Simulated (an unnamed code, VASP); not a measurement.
## One calculation of CsCl, two programs

The input POSCAR:

```
CsCl
1.0
    4.2000000000      0.0000000000      0.0000000000
    0.0000000000      4.2000000000      0.0000000000
    0.0000000000      0.0000000000      4.2000000000
Cs Cl
1 1
Direct
    0.0082478610      0.0082478610      0.0082478610
    0.5000000000      0.5000000000      0.5000000000
```

INCAR.step1

```
SYSTEM = CsCl
PREC     = Accurate       ! precision mode
ENCUT    = 520            ! plane-wave cutoff, eV
EDIFF    = 1E-5           ! SCF threshold, eV
ISMEAR   = -1             ! smearing method
SIGMA    = 0.05           ! smearing width, eV
LREAL    = .FALSE.        ! projectors in reciprocal space
LASPH    = .TRUE.         ! aspherical terms in the spheres
NELM     = 80             ! most SCF steps
ALGO     = Normal         ! electronic algorithm
ISIF     = 2              ! what is computed and relaxed
LWAVE    = .TRUE.         ! write WAVECAR
LCHARG   = .FALSE.        ! write CHGCAR
NBANDS   = 15             ! bands
GGA      = PE             ! functional
```

File INCAR.step2:

```
SYSTEM = CsCl
PREC     = Accurate       ! precision mode
ENCUT    = 520            ! plane-wave cutoff, eV
EDIFF    = 1E-6           ! SCF threshold, eV
ISMEAR   = -1             ! smearing method
SIGMA    = 0.05           ! smearing width, eV
LREAL    = .FALSE.        ! projectors in reciprocal space
LASPH    = .TRUE.         ! aspherical terms in the spheres
NELM     = 80             ! most SCF steps
ALGO     = Normal         ! electronic algorithm
ISIF     = 2              ! what is computed and relaxed
LWAVE    = .FALSE.        ! write WAVECAR
LCHARG   = .FALSE.        ! write CHGCAR
GGA      = PE             ! functional
LHFCALC  = .TRUE.         ! exact exchange
HFSCREEN = 0.2079         ! screening, 1/A
PRECFOCK = Normal       
NBANDS   = 15             ! bands
ISTART   = 1
```

Contents of KPOINTS:

```
Automatic mesh
0
G
  4 4 4
  0 0 0
```

Input for the unnamed code:

```yaml
crystal:
  lattice:
    - [4.2, 0.0, 0.0]
    - [0.0, 4.2, 0.0]
    - [0.0, 0.0, 4.2]
  atoms:
    - { symbol: Cs, position: [0.008247861, 0.008247861, 0.008247861] }
    - { symbol: Cl, position: [0.5, 0.5, 0.5] }
kpoints:
  mp_grid: { grid: [4, 4, 4] }
hamiltonian:
  xc: hse06
  pseudopotentials: { kind: paw }
scf:
  occupations: { method: fermi_dirac, width: 0.05 }
output:
  forces: true
  stress: true
  eigenvalues: true
basis:
  ecutwfc: 560
```

Alike in both runs: task single point; functional HSE06; k mesh 4 × 4 × 4; occupations fermi-dirac, width 0.05 eV; no spin polarisation.

|  | VASP | unnamed code |
| --- | --- | --- |
| version | VASP 6.6.1 | unnamed-code development build |
| potentials or method | VASP PAW PBE potentials, release 64 (Cs_sv, Cl), cutoff 520 eV | plane waves, PAW datasets (generated soft set 1) |
| valence electrons in the cell | 16 | 16 |

The unnamed code gave:

| Quantity | Value |
| --- | --- |
| gap on the k mesh at the Fermi level (eV) | 6.32 |
| rms of the force components (eV/Å) | 0.020 |

Task: Estimate VASP's values.

Result: gap on the k mesh at the Fermi level (eV): 6.32; rms of the force components (eV/Å): 0.021.

Atom by atom the forces differ by 0.000 eV/Å (rms over components). With one functional, cell and mesh, what is left measures potentials, basis and numerics. The unnamed code's warnings: stress exchange threshold loose, stress scf threshold loose.

Neither program's run includes spin-orbit coupling.

Command: `mpirun -np 1 vasp_std > vasp.out`.
